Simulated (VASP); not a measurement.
Wanted: the native input for a VASP 6.6.1 run.

| Property | Result |
| --- | --- |
| Task | single point |
| Functional | PBEsol |
| Potentials or basis | VASP PAW PBE potentials, release 64 (Sc_sv) |
| Cutoff | 520 eV |
| k mesh | 18 × 18 × 18 |
| Occupations | gaussian, width 0.15 eV |
| Spin | no spin polarisation |
| Dipole correction | no |
| Further INCAR settings | ALGO = Fast; EDIFF = 1e-07; NBANDS = 12 |

The structure of Sc lies in POSCAR:

```
Sc
1.0
    0.0000000000      2.5683896000      2.2705000000
    2.5683896000      0.0000000000      2.2705000000
    2.5683896000      2.5683896000      0.0000000000
Sc
1
Direct
    0.0000000000      0.0000000000      0.0000000000
```

This cell differs from its parent crystal: strain +0.1312 x Voigt [1, 1, 0, 0, 0, 0].

The input as run:

INCAR

```
ALGO     = Fast           # electronic algorithm
EDIFF    = 1E-7           # SCF threshold, eV
ENCUT    = 520            # plane-wave cutoff, eV
GGA      = PS             # functional
ISIF     = 2              # what is computed and relaxed
ISMEAR   = 0              # smearing method
LASPH    = True           # aspherical terms in the spheres
LCHARG   = False          # write CHGCAR
LREAL    = False          # projectors in reciprocal space
LWAVE    = False          # write WAVECAR
NBANDS   = 12             # bands
NELM     = 100            # most SCF steps
PREC     = Accurate       # precision mode
SIGMA    = 0.15           # smearing width, eV
```

KPOINTS

```
k-points
0
Gamma
  18 18 18
```

Potentials or basis: VASP PAW PBE potentials, release 64 (Sc_sv).

The run is started by

```sh
$ cat potpaw_PBE.64/Sc_sv/POTCAR > POTCAR
$ mpirun -np 1 vasp_std > vasp.out
```

It gave:

```json
{
 "Pressure": "-8.7 GPa",
 "Band gap on the k mesh": "zero (an odd number of electrons rules out a gap without spin polarisation)"
}
```

Caveat: the cell differs from its parent crystal (strain +0.1312 x Voigt [1, 1, 0, 0, 0, 0]); the cell stands under tension; the PAW data sets were made with another functional, which shifts forces and pressure a little.

It took 110 s on 1 thread of Intel(R) Xeon(R) 6975P-C (Granite Rapids), on a shared host, peak memory 0.28 GiB.
